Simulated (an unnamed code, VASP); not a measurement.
**Two plane-wave programs on MoS2**

```
S Mo
1.0
     3.17698    0.00000    0.00000
    -1.58849    2.75134    0.00000
     0.00000    0.00000   44.35287
S Mo
4 2
Direct
  0.33333 0.66667 0.39638
  0.33333 0.66667 0.46703
  0.66667 0.33333 0.53297
  0.66667 0.33333 0.60362
  0.66667 0.33333 0.43172
  0.33333 0.66667 0.56828
```

Change from the starting cell: equal strain along x and y +0.008, atoms relaxed.

Alike in both runs: task relaxation of the atoms; functional PBE; dispersion D3(BJ); k mesh 12 × 12 × 1; occupations gaussian, width 0.02 eV; no spin polarisation.

|  | VASP | unnamed code |
| --- | --- | --- |
| version | VASP 6.6.1 | unnamed code |
| potentials or method | VASP PAW PBE potentials, release 64 (S, Mo_sv) | scalar-relativistic, plane waves, PAW |
| plane-wave cutoff (eV) | 520 | 420 |
| valence electrons in the cell | 52 | 52 |

|  | VASP | unnamed code | unnamed code less VASP |
| --- | --- | --- | --- |
| gap on the k mesh at the Fermi level, each at its own relaxed structure (eV) | 1.13 | 1.11 | -0.026 |

The unnamed code's warnings: stress scf threshold loose.

Cost of the runs:

- unnamed code: 49 s of wall time on 2 threads of an Arm Neoverse V1, started by `dft run input.yaml --threads 2 --pin off --max-ram 5120MiB --backend cpu --events-out ev --progress --plain --runs-dir out`.

Each time is that of a single run on a host shared with other jobs, which can slow it. The unnamed code's time covers its whole relaxation, of 5 steps. The unnamed code was a development build. These times show the scale of the cost.
